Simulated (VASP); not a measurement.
**CeO2: relaxation of cell and atoms with PBE**

Crystal: CeO2.

```
Ce O
1.0
     0.00000    2.73202    2.73202
     2.73202    0.00000    2.73202
     2.73202    2.73202    0.00000
Ce O
1 2
Direct
  0.00000 0.00000 0.00000
  0.25000 0.25000 0.25000
  0.75000 0.75000 0.75000
```

* Program: VASP 6.6.1
* Task: relaxation of cell and atoms
* Functional: PBE
* Potentials or basis: VASP PAW PBE potentials, release 64 (Ce, O)
* Cutoff: 600 eV
* k mesh: 8 × 8 × 8
* Occupations: gaussian, width 0.01 eV
* Spin: no spin polarisation
* Target pressure: 10 GPa
* Dipole correction: no
* Further INCAR settings: ALGO = Normal; EDIFF = 1e-07; IBRION = 2; EDIFFG = -0.003; NSW = 80; ISIF = 3

```json
{
 "Relaxed volume": "12.91 Å³/atom",
 "Relaxed cell": "a = 3.797 Å, b = 3.797 Å, c = 3.797 Å, α = 60.00°, β = 60.00°, γ = 60.00°",
 "Space group after relaxing (to 0.1 Å)": "Fm-3m (No. 225)",
 "Energy change on relaxing (the run minimises the enthalpy)": "+20.3 meV/atom",
 "Ionic steps": "4",
 "Pressure after relaxing": "10.0 GPa",
 "Band gap on the k mesh": "2.02 eV (least direct gap 2.13 eV)"
}
```

Step by step:
```
step  energy change (eV)  largest force (eV/Å)  pressure (GPa)  volume (Å³)
   1              0.0000                0.0000           -0.09        40.78
   2              0.3888                0.0000           28.94        35.93
   3              0.0584                0.0000            9.78        38.76
   4              0.0608                0.0000           10.01        38.72
```

Final structure:
```cif
data_structure
_symmetry_space_group_name_H-M 'P 1'
_symmetry_Int_Tables_number 1
_cell_length_a 3.7973
_cell_length_b 3.7973
_cell_length_c 3.7973
_cell_angle_alpha 60.000
_cell_angle_beta 60.000
_cell_angle_gamma 60.000
_cell_volume 38.72
loop_
_atom_site_label
_atom_site_type_symbol
_atom_site_fract_x
_atom_site_fract_y
_atom_site_fract_z
_atom_site_occupancy
Ce1 Ce 0.00000 0.00000 0.00000 1
O1 O 0.25000 0.25000 0.25000 1
O2 O 0.75000 0.75000 0.75000 1
```

Levels at points of the mesh, in eV from the valence-band top:
| k point | band 9 | band 10 | band 11 | band 12 | band 13 | band 14 | band 15 | band 16 |
| --- | --- | --- | --- | --- | --- | --- | --- | --- |
| (0.00, 0.00, 0.00) | -4.02 | -0.66 | -0.66 | -0.66 | 2.37 | 2.37 | 2.37 | 2.64 |
| (0.50, 0.00, 0.00) | -1.29 | -1.24 | -0.82 | -0.82 | 2.02 | 2.22 | 2.22 | 2.38 |
| (0.50, 0.50, 0.00) | -1.18 | -0.85 | -0.85 | -0.68 | 2.06 | 2.17 | 2.17 | 2.35 |

Wall time 96 s on 1 thread of Intel(R) Xeon(R) Processor (Emerald Rapids), on a shared host, peak memory 0.21 GiB.

Caveat: the cell is relaxed towards a set pressure, so the run minimises the enthalpy, not the energy; spin-orbit coupling is left out, which moves the levels of the heavy elements. Spin polarisation is off, so any magnetic state and its effect on volume and gap are missing.
